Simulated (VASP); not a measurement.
## Ti3B2: single point with PBE

The system is Ti3B2.

```
Ti B
1.0
     1.52850    0.88248    7.08536
    -1.52850    0.88248    7.08536
     0.00000   -1.76496    7.08536
Ti B
3 2
Direct
  0.00000 0.00000 0.00000
  0.20950 0.20950 0.20950
  0.79050 0.79050 0.79050
  0.40000 0.40000 0.40000
  0.60000 0.60000 0.60000
```

```yaml
Program: VASP 6.6.1
Task: single point
Functional: PBE
Potentials_or_basis: VASP PAW PBE potentials, release 64 (Ti_sv, B)
Cutoff: 500 eV
k_mesh: 6 × 6 × 6
Occupations: gaussian, width 0.1 eV
Spin: no spin polarisation
```

```
Pressure               : 19.4 GPa
Largest force          : 2.361 eV/Å
Band gap on the k mesh : zero (bands 21 and 22 overlap by 0.97 eV)
```

Forces in eV/Å, atoms in the order of the input:
```
Ti   0.000  0.000  0.000
Ti   0.000  0.000  2.361
Ti   0.000  0.000 -2.361
B    0.000  0.000 -0.548
B    0.000  0.000  0.548
```

Stress tensor (GPa, compression positive):
```
21.04  0.00  0.00
 0.00 21.04  0.00
 0.00  0.00 16.06
```

Levels at points of the mesh, in eV from the Fermi level:
```
           k point  band 18  band 19  band 20  band 21  band 22  band 23  band 24  band 25
(0.00, 0.00, 0.00)    -0.79     0.32     0.32     0.36     1.42     1.42     2.07     2.07
(0.50, 0.00, 0.00)    -1.59    -0.96    -0.49    -0.26     0.92     1.75     1.98     2.18
(0.50, 0.50, 0.00)    -1.22    -1.07    -0.49    -0.36    -0.21     1.96     2.64     3.50
(0.50, 0.50, 0.50)    -0.42    -0.21    -0.21     0.15     1.02     1.02     2.65     2.65
```

Run time: 5.1 min on 1 thread of Intel(R) Xeon(R) Processor (Emerald Rapids), with other jobs on the host, peak memory 0.39 GiB.

Caveat: the k points lie up to 0.40 Å⁻¹ apart, too coarse for converged energies and pressures of a metal; forces of over 1 eV/Å act on the atoms, so gaps and moduli don't describe the material at rest.
